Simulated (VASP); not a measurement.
Wanted: the native input for a VASP 6.6.1 run.

- Task: single point
- Functional: r2SCAN
- Potentials or basis: VASP PAW PBE potentials, release 64 (Mo_sv)
- Cutoff: 520 eV
- k mesh: 22 × 22 × 22
- Occupations: gaussian, width 0.15 eV
- Spin: no spin polarisation
- Dipole correction: no
- Further INCAR settings: ALGO = Normal; EDIFF = 1e-06; NBANDS = 13

Crystal: Mo.

```
Mo
1.0
    -1.57100    1.57100    1.52387
     1.57100   -1.57100    1.52387
     1.57100    1.57100   -1.52387
Mo
1
Direct
  0.00000 0.00000 0.00000
```

This cell differs from its parent crystal: strain +0.000 along x and y, -0.030 along z.

These files were run (other wordings do the same):

POSCAR

```
Mo
1.0
   -1.5710000000      1.5710000000      1.5238700000
    1.5710000000     -1.5710000000      1.5238700000
    1.5710000000      1.5710000000     -1.5238700000
Mo
1
Direct
    0.0000000000      0.0000000000      0.0000000000
```

INCAR.step1

```
SYSTEM = Mo
ALGO     = Normal         ! electronic algorithm
EDIFF    = 1E-4           ! SCF threshold, eV
ENCUT    = 520            ! plane-wave cutoff, eV
GGA      = PE             ! functional
ISMEAR   = 0              ! smearing method
LASPH    = .True.         ! aspherical terms in the spheres
LCHARG   = .False.        ! write CHGCAR
LREAL    = .False.        ! projectors in reciprocal space
LWAVE    = .True.         ! write WAVECAR
NBANDS   = 13             ! bands
NELM     = 60             ! most SCF steps
PREC     = Accurate       ! precision mode
SIGMA    = 0.15           ! smearing width, eV
```

INCAR.step2

```
SYSTEM = Mo
ALGO     = Normal         ! electronic algorithm
EDIFF    = 1E-6           ! SCF threshold, eV
ENCUT    = 520            ! plane-wave cutoff, eV
ISIF     = 2              ! what is computed and relaxed
ISMEAR   = 0              ! smearing method
ISTART   = 1            
LASPH    = .True.         ! aspherical terms in the spheres
LCHARG   = .True.         ! write CHGCAR
LELF     = .True.         ! ELF
LMIXTAU  = .True.       
LREAL    = .False.        ! projectors in reciprocal space
LVHAR    = .True.       
LWAVE    = .False.        ! write WAVECAR
METAGGA  = R2SCAN         ! meta-GGA
NBANDS   = 13             ! bands
NELM     = 60             ! most SCF steps
PREC     = Accurate       ! precision mode
SIGMA    = 0.15           ! smearing width, eV
```

KPOINTS

```
k-points
0
Gamma
  22 22 22
  0 0 0
```

Potentials or basis: VASP PAW PBE potentials, release 64 (Mo_sv).

The run is started by

```bash
$ cat potpaw_PBE.64/Mo_sv/POTCAR > POTCAR
$ cp INCAR.step1 INCAR
$ mpirun -np 1 vasp_std > vasp.out
$ cp INCAR.step2 INCAR
$ mpirun -np 1 vasp_std > vasp.out
```

Results of the run:

```json
{"Pressure": "12.9 GPa", "Band gap on the k mesh": "zero (bands 7 and 8 overlap by 5.73 eV)"}
```

Caveat: the cell differs from its parent crystal (strain +0.000 along x and y, -0.030 along z); the stress differs along the axes, from 9 to 20 GPa; the PAW data sets were made with another functional, which shifts forces and pressure a little.

Wall time 6.3 min on 1 thread of Intel(R) Xeon(R) Platinum 8488C (Sapphire Rapids) (shared host), peak memory 0.26 GiB.
